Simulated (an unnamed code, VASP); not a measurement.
# Two plane-wave programs on NiO

```
Ni O
1.0
     0.00000    2.09131    2.09131
     2.09131    0.00000    2.09131
     4.18262    4.18262    0.00000
Ni O
2 2
Cartesian
  0.0000 0.0000 0.0000
  2.0913 2.0913 0.0000
  2.0913 2.0913 2.0913
  4.1826 4.1826 2.0913
```

Alike in both runs: task single point; functional PBEsol; k mesh 9 × 9 × 9; occupations gaussian, width 0.05 eV; collinear spin; Hubbard terms Ni d U = 7.5 eV.

```csv
,VASP,unnamed code
version,VASP 6.6.1,unnamed code
potentials or method,"VASP PAW PBE potentials, release 64 (Ni, O)","scalar-relativistic, plane waves, PAW"
plane-wave cutoff (eV),600,420
valence electrons in the cell,32,48
```

```tsv
	VASP	unnamed code	unnamed code less VASP
gap on the k mesh at the Fermi level (eV)	3.44	3.08	-0.357
least direct gap on the mesh (eV)	4.08	3.87	-0.206
pressure (GPa)	-11.7	1.4	+13.10
net moment per atom (μB)	0.00	0.00	0.000
size of the moment on the site where the two differ most (μB)	1.79	1.69	-0.103
```

VASP's potentials were made for PBE, not for PBEsol. Site moments also hang on the region over which each program counts them. The programs project onto different local orbitals, so the same U acts differently, and such runs can settle in different states. VASP's potentials hold 32 valence electrons a cell and the unnamed code's 48, so a difference there can come from the potentials and not from the codes. The unnamed code's warnings: stress scf threshold loose.

Run times:

|  | VASP | unnamed code |
| --- | --- | --- |
| wall time | not given | 7.6 s |
| run on | 1 core | 2 threads |
| processor | virtual AMD Turin | Intel Xeon 6975P-C (Granite Rapids) |
| launch command | `mpirun -np 1 vasp_std > vasp.out` | `dft run input.yaml --threads 2 --pin off --max-ram 3072MiB --backend cpu --events-out ev --progress --plain --runs-dir out` |

Each run was timed once on a host shared with other jobs, which can slow it. A time includes anything else that the run computed. The unnamed code was a development build. These times show the scale of the cost.
